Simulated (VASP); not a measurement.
# Tl in VASP: single point with PBE

Aim: the single point of Tl with PBE.

Program: VASP 6.6.1. These are calculated values, not measurements. Logs are shortened: lines on timing, memory, paths and dates and some standing lists are left out, and cuts for length are marked.

**1. The cell of the first run**

The cell holds a sublattice, 1 atom: a = 3.792 Å, b = 3.792 Å, c = 6.925 Å, α = 105.89°, β = 105.89°, γ = 90.00°.

**2. Single point, PBE**

INCAR reads:

```
  PREC = Accurate
  ENCUT = 400
  EDIFF = 1E-6
  ISMEAR = 0
  SIGMA = 0.1
  LREAL = F
  LASPH = T
  NELM = 120
  ALGO = Normal
  ISIF = 2
  LWAVE = F
  LCHARG = F
  GGA = PE
  NBANDS = 12
  GGA_COMPAT = F
```

KPOINTS reads:

```
regular mesh
0
Gamma
  8 8 8
```

POSCAR reads:

```
Tl
1.0
    0.0000000000     -3.7920000000      0.0000000000
    3.7920000000      0.0000000000      0.0000000000
   -1.8960000000      1.8960000000      6.3850000000
Tl
1
Direct
    0.0000000000      0.0000000000      0.0000000000
```

Potentials or basis: VASP PAW PBE potentials, release 64 (Tl_d).

On the command line:

```console
$ cat potpaw_PBE.64/Tl_d/POTCAR > POTCAR
$ mpirun -np 1 vasp_std > vasp.out
```

OUTCAR:

```text
PREC = Accurate
   ENCUT = 400
   EDIFF = 1E-6
   ISMEAR = 0
   LREAL = F
   LASPH = T
   NELM = 120
   ISIF = 2
   GGA = PE

 ion  position               nearest neighbor table
   1  0.000  0.000  0.000-

  LATTYP: Found a body centered tetragonal cell.
 ALAT       =     3.7920000000
 C/A-ratio  =     3.3676160338

  Lattice vectors:

 A1 = (  -1.8960000000,  -1.8960000000,  -6.3850000000)
 A2 = (   1.8960000000,   1.8960000000,  -6.3850000000)
 A3 = (   1.8960000000,  -1.8960000000,   6.3850000000)

Analysis of symmetry for initial positions (statically):
=====================================================================
 Subroutine PRICEL returns:
 Original cell was already a primitive cell.

 Routine SETGRP: Setting up the symmetry group for a
 body centered tetragonal supercell.

 Subroutine GETGRP returns: Found 16 space group operations
 (whereof 16 operations were pure point group operations)
 out of a pool of 16 trial point group operations.

The static configuration has the point symmetry D_4h.

Analysis of symmetry for dynamics (positions and initial velocities):
=====================================================================
 Subroutine PRICEL returns:
 Original cell was already a primitive cell.

 Routine SETGRP: Setting up the symmetry group for a
 body centered tetragonal supercell.

 Subroutine GETGRP returns: Found 16 space group operations
 (whereof 16 operations were pure point group operations)
 out of a pool of 16 trial point group operations.

The dynamic configuration has the point symmetry D_4h.

 Subroutine INISYM returns: Found 16 space group operations
 (whereof 16 operations are pure point group operations),
 and found     1 'primitive' translations

----------------------------------------------------------------------------------------

                                     Primitive cell

  volume of cell :      91.8116

  direct lattice vectors                    reciprocal lattice vectors
     0.000000000 -3.792000000  0.000000000     0.000000000 -0.263713080  0.078308536
     3.792000000  0.000000000  0.000000000     0.263713080  0.000000000  0.078308536
    -1.896000000  1.896000000  6.385000000     0.000000000  0.000000000  0.156617071

  length of vectors
     3.792000000  3.792000000  6.925161153     0.275094194  0.275094194  0.156617071

  position of ions in fractional coordinates (direct lattice)
     0.000000000  0.000000000  0.000000000

  ion indices of the primitive-cell ions
   primitive index   ion index
                 1           1

----------------------------------------------------------------------------------------

 KPOINTS: regular mesh

Automatic generation of k-mesh.
 Grid dimensions read from file:
 generate k-points for:    8    8    8

 Generating k-lattice:

  Cartesian coordinates                     Fractional coordinates (reciprocal lattice)
     0.000000000 -0.032964135  0.009788567     0.125000000  0.000000000  0.000000000
     0.032964135  0.000000000  0.009788567     0.000000000  0.125000000  0.000000000
     0.000000000  0.000000000  0.019577134     0.000000000  0.000000000  0.125000000

  Length of vectors
     0.034386774  0.034386774  0.019577134

  Shift w.r.t. Gamma in fractional coordinates (k-lattice)
     0.000000000  0.000000000  0.000000000

 Subroutine IBZKPT returns following result:
 ===========================================

 Found     59 irreducible k-points:

 Following reciprocal coordinates:
            Coordinates               Weight
  0.000000  0.000000  0.000000      1.000000
  0.125000  0.000000  0.000000      8.000000
  0.250000  0.000000  0.000000      8.000000
  0.375000  0.000000  0.000000      8.000000
  0.500000  0.000000  0.000000      4.000000
  0.125000  0.125000  0.000000      8.000000
[... 16 lines left out ...]
  0.125000  0.000000  0.125000      8.000000
  0.250000  0.000000  0.125000      8.000000
 [... further k-points ...]
   k-points           NKPTS =     59   k-points in BZ     NKDIM =     59   number of bands    NBANDS=     12
   number of dos      NEDOS =    301   number of ions     NIONS =      1
   total plane-waves  NPLWV =  37632
   dimension x,y,z NGX =    28 NGY =   28 NGZ =   48
   dimension x,y,z NGXF=    56 NGYF=   56 NGZF=   96
   ions per type =               1
   NGX,Y,Z   is equivalent  to a cutoff of  12.28, 12.28, 11.52 a.u.
   NGXF,Y,Z  is equivalent  to a cutoff of  24.55, 24.55, 23.05 a.u.
 SYSTEM =  unknown system
   PREC   = accura    normal or accurate (medium, high low for compatibility)
   ISTART =      0    job   : 0-new  1-cont  2-samecut
   ICHARG =      2    charge: 1-file 2-atom 10-const
   ISPIN  =      1    spin polarized calculation?
   LNONCOLLINEAR =      F non collinear calculations
   LSORBIT =      F    spin-orbit coupling
   LASPH  =      T    aspherical Exc in radial PAW
   ENCUT  =  400.0 eV  29.40 Ry    5.42 a.u.   6.18  6.18 11.29*2*pi/ulx,y,z
   NELM   =    120;   NELMIN=  2; NELMDL= -5     # of ELM steps
   EDIFF  = 0.1E-05   stopping-criterion for ELM
   LREAL  =      F    real-space projection
   EDIFFG = 0.1E-04   stopping-criterion for IOM
   NSW    =      0    number of steps for IOM
   IBRION =     -1    ionic relax: 0-MD 1-quasi-New 2-CG
   NFREE  =      0    steps in history (QN), initial steepest desc. (CG)
   ISIF   =      2    stress and relaxation
   ISYM   =      2    0-nonsym 1-usesym 2-fastsym
   POTIM  = 0.5000    time-step for ionic-motion
   TEBEG  =    0.0;   TEEND  =   0.0 temperature during run
   PSTRESS=    0.0 pullay stress
   NELECT =      13.0000    total number of electrons
   NUPDOWN=      -1.0000    fix difference up-down
   EMIN   =  10.00;   EMAX   =-10.00  energy-range for DOS
   EFERMI =   0.00;   METHOD = LEGACY
   ISMEAR =     0;   SIGMA  =   0.10  broadening in eV -4-tet -1-fermi 0-gaus
   EFERMI_NEDOS =   21; number of points for ismear=-14 and -15
   IALGO  =     38    algorithm
   IMIX   =      4    mixing-type and parameters
     AMIX     =   0.40;   BMIX     =  1.00
     AMIX_MAG =   1.60;   BMIX_MAG =  1.00
  volume/ion in A,a.u.               =      91.81       619.58
  Fermi-wavevector in a.u.,A,eV,Ry     =   0.853277  1.612460  9.906155  0.728082
  Thomas-Fermi vector in A             =   1.969695
   LORBIT       =      0    0 simple, 1 ext, 2 COOP (PROOUT), +10 PAW based schemes
   GGA     = PE    functional components
   LHFCALC =     F    Hartree Fock is set to
   AEXX    =    0.0000 exact exchange contribution
   IVDW    =     0    specifies the selected vdW correction
   LEPSILON=     F    determine dielectric tensor
   LRPA    =     F    only Hartree local field effects (RPA)
 non-spin polarized calculation
 Gauss-broadening in eV      SIGMA  =   0.10
  energy-cutoff  :      400.00
  volume of cell :       91.81
 maximum number of plane-waves:      1692
 NGX is ok and might be reduce to    28
   NGX = 13   NGY = 13   NGZ = 23

 number of electron      12.9999998 magnetization

 Free energy of the ion-electron system (eV)
  ---------------------------------------------------
  ext. energy  EPLUGINS =         0.00000000
  ---------------------------------------------------
  free energy    TOTEN  =        -1.50118072 eV

  energy without entropy =       -1.49047579  energy(sigma->0) =       -1.49582826

 E-fermi :   0.0898     XC(G=0):  -5.2107

 val. band max:        0.0709644803   @ k =   0.5000   0.3750  -0.0000
 cond. band min:       0.1390696459   @ k =   0.2500   0.0000   0.2500
 fundamental gap:      0.0681051656
 Fermi energy:         0.0898262770

 k-point     1 :       0.0000    0.0000    0.0000
  band No.  band energies     occupation
      1     -11.9961      2.00000
      2     -11.9841      2.00000
      3     -11.8637      2.00000
      4     -11.8637      2.00000
      5     -11.7324      2.00000
      6      -7.1591      2.00000
      7       0.1943      0.13964
      8       2.4966      0.00000
      9       4.8692      0.00000
     10       4.8692      0.00000
     11       7.4065      0.00000
     12       8.7946      0.00000

 k-point     2 :       0.1250    0.0000    0.0000
  band No.  band energies     occupation
      1     -11.9918      2.00000
      2     -11.9560      2.00000
      3     -11.8756      2.00000
      4     -11.8628      2.00000
      5     -11.7422      2.00000
      6      -7.0262      2.00000
      7       0.3061      0.00223
      8       2.5971      0.00000
      9       3.5144      0.00000
     10       5.0212      0.00000
     11       8.0461      0.00000
     12       8.2825      0.00000

 k-point     3 :       0.2500    0.0000    0.0000
  band No.  band energies     occupation
      1     -11.9872      2.00000
      2     -11.9041      2.00000
      3     -11.8833      2.00000
      4     -11.8603      2.00000
      5     -11.7659      2.00000
      6      -6.6491      2.00000
      7       0.6224      0.00000
      8       1.1829      0.00000
      9       3.5591      0.00000
     10       5.4307      0.00000
     11       6.4304      0.00000
     12       8.5331      0.00000
[... 286 lines left out ...]
 k-point    23 :       0.1250    0.0000    0.1250
  band No.  band energies     occupation
      1     -11.9917      2.00000
      2     -11.9560      2.00000
      3     -11.8756      2.00000
      4     -11.8627      2.00000
      5     -11.7422      2.00000
      6      -7.0194      2.00000
      7       0.0477      1.44870
      8       2.9992      0.00000
      9       3.6686      0.00000
     10       5.0097      0.00000
     11       7.9369      0.00000
     12       8.4662      0.00000

 k-point    24 :       0.2500    0.0000    0.1250
  band No.  band energies     occupation
      1     -11.9872      2.00000
      2     -11.9041      2.00000
      3     -11.8833      2.00000
      4     -11.8604      2.00000
      5     -11.7659      2.00000
      6      -6.6412      2.00000
      7       0.3483      0.00026
      8       1.1921      0.00000
      9       4.2309      0.00000
     10       5.4170      0.00000
     11       6.7576      0.00000
     12       8.4065      0.00000

 [... further k-points ...]
[... 5 lines left out ...]
  --------------------------------------------------------------------------------------
  -------------------------------------------------------------------------------------
  Total       -1.2776729     -1.2776729     -0.1735698      0.0000000     -0.0000000      0.0000000
  in kB      -22.2962953    -22.2962953     -3.0289157      0.0000000     -0.0000000      0.0000000
  external PRESSURE =     -15.8738354 kB  Pullay stress =       0.0000000 kB

 VOLUME and BASIS-vectors are now :
 -----------------------------------------------------------------------------
  energy-cutoff  :      400.00
  volume of cell :       91.81
      direct lattice vectors                 reciprocal lattice vectors
     0.000000000 -3.792000000  0.000000000     0.000000000 -0.263713080  0.078308536
     3.792000000  0.000000000  0.000000000     0.263713080  0.000000000  0.078308536
    -1.896000000  1.896000000  6.385000000     0.000000000  0.000000000  0.156617071

 POSITION                                       TOTAL-FORCE (eV/Angst)
 -----------------------------------------------------------------------------------
      0.00000      0.00000      0.00000        -0.000000      0.000000      0.000000
 -----------------------------------------------------------------------------------
    total drift:                               -0.000000      0.000000     -0.000000

  FREE ENERGIE OF THE ION-ELECTRON SYSTEM (eV)
  ---------------------------------------------------
  free  energy   TOTEN  =        -1.5011807222 eV

  energy  without entropy=       -1.4904757926  energy(sigma->0) =       -1.49582826
```

It took 66 s on 1 thread of Intel Xeon 8259CL, shared host; peak memory 0.2 GiB.

What came out:

```yaml
Free_energy: -1.5012 eV
Pressure: -1.6 GPa
Band_gap_on_the_k_mesh: zero (an odd number of electrons rules out a gap without spin polarisation)
```

Caveat: spin-orbit coupling is left out, which moves the levels of the heavy elements.

The gap in the log of VASP goes by the Fermi energy; the results here count the filled bands.